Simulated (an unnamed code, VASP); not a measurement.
# Two plane-wave programs on TiSi2

File INCAR:

```
PREC     = Accurate       # precision mode
ENCUT    = 520            # plane-wave cutoff, eV
EDIFF    = 1E-6           # SCF threshold, eV
ISMEAR   = 0              # smearing method
SIGMA    = 0.15           # smearing width, eV
LREAL    = F              # projectors in reciprocal space
LASPH    = T              # aspherical terms in the spheres
NELM     = 80             # most SCF steps
ALGO     = Normal         # electronic algorithm
ISIF     = 2              # what is computed and relaxed
LWAVE    = F              # write WAVECAR
LCHARG   = F              # write CHGCAR
GGA      = PS             # functional
NBANDS   = 29             # bands
```

File KPOINTS:

```
Automatic mesh
0
Gamma
  14 14 14
```

The input POSCAR:

```
TiSi2
1.0
    1.6881838071     -6.4071589862      0.0000000000
    1.6881838071      6.4071589862      0.0000000000
    0.0000000000      0.0000000000      3.8400643967
Ti Si
2 4
Direct
    0.8975172580      0.1024827420      0.7500000000
    0.1024827420      0.8975172580      0.2500000000
    0.5599863191      0.4400136809      0.7500000000
    0.4400136809      0.5599863191      0.2500000000
    0.2497198029      0.7502801971      0.7500000000
    0.7502801971      0.2497198029      0.2500000000
```

Input for the unnamed code:

```yaml
crystal:
  lattice:
    - [1.6881838071, -6.4071589862, 0.0]
    - [1.6881838071, 6.4071589862, 0.0]
    - [0.0, 0.0, 3.8400643967]
  atoms:
    - { symbol: Ti, position: [0.897517258, 0.102482742, 0.75] }
    - { symbol: Ti, position: [0.102482742, 0.897517258, 0.25] }
    - { symbol: Si, position: [0.5599863191, 0.4400136809, 0.75] }
    - { symbol: Si, position: [0.4400136809, 0.5599863191, 0.25] }
    - { symbol: Si, position: [0.2497198029, 0.7502801971, 0.75] }
    - { symbol: Si, position: [0.7502801971, 0.2497198029, 0.25] }
basis:
  ecutwfc: 420
kpoints:
  mp_grid: { grid: [14, 14, 14] }
hamiltonian:
  xc: pbesol
scf:
  occupations: { method: gaussian, width: 0.15 }
output:
  forces: true
  stress: true
  eigenvalues: true
  write_density: true
  write_potential: true
  elf: true
  volumetric_format: npy
```

Change from the starting cell: strain -0.040 along x and y, +0.080 along z, atoms carried along.

Alike in both runs: task single point; functional PBEsol; k mesh 14 × 14 × 14; occupations gaussian, width 0.15 eV; no spin polarisation.

|  | VASP | unnamed code |
| --- | --- | --- |
| version | VASP 6.6.1 | unnamed code |
| potentials or method | VASP PAW PBE potentials, release 64 (Ti_sv, Si) | scalar-relativistic, plane waves, PAW |
| plane-wave cutoff (eV) | 520 | 420 |
| valence electrons in the cell | 40 | 40 |

```csv
,VASP,unnamed code,unnamed code less VASP
gap on the k mesh at the Fermi level (eV),none,none,-
pressure (GPa),0.2,0.1,-0.11
"traceless stress, the component that is largest in VASP (GPa)",-16.17,-16.16,+0.008
rms of the force components (eV/Å),0.216,0.216,-0.0002
```

VASP's potentials were made for PBE, not for PBEsol. Atom by atom the forces differ by 0.001 eV/Å (rms over components). A gap of «none» marks a metal or a gap that the smearing closes.

Time and hardware:

- unnamed code: 18 s of wall time on 2 threads of an Intel Xeon 6975P-C (Granite Rapids), started by `dft run input.yaml --threads 2 --pin off --max-ram 5120MiB --backend cpu --events-out ev --progress --plain --runs-dir out`.

Each time is that of a single run on a shared host, so it is rough. A time includes anything else that the run computed. The unnamed code was a development build. These times show the scale of the cost.
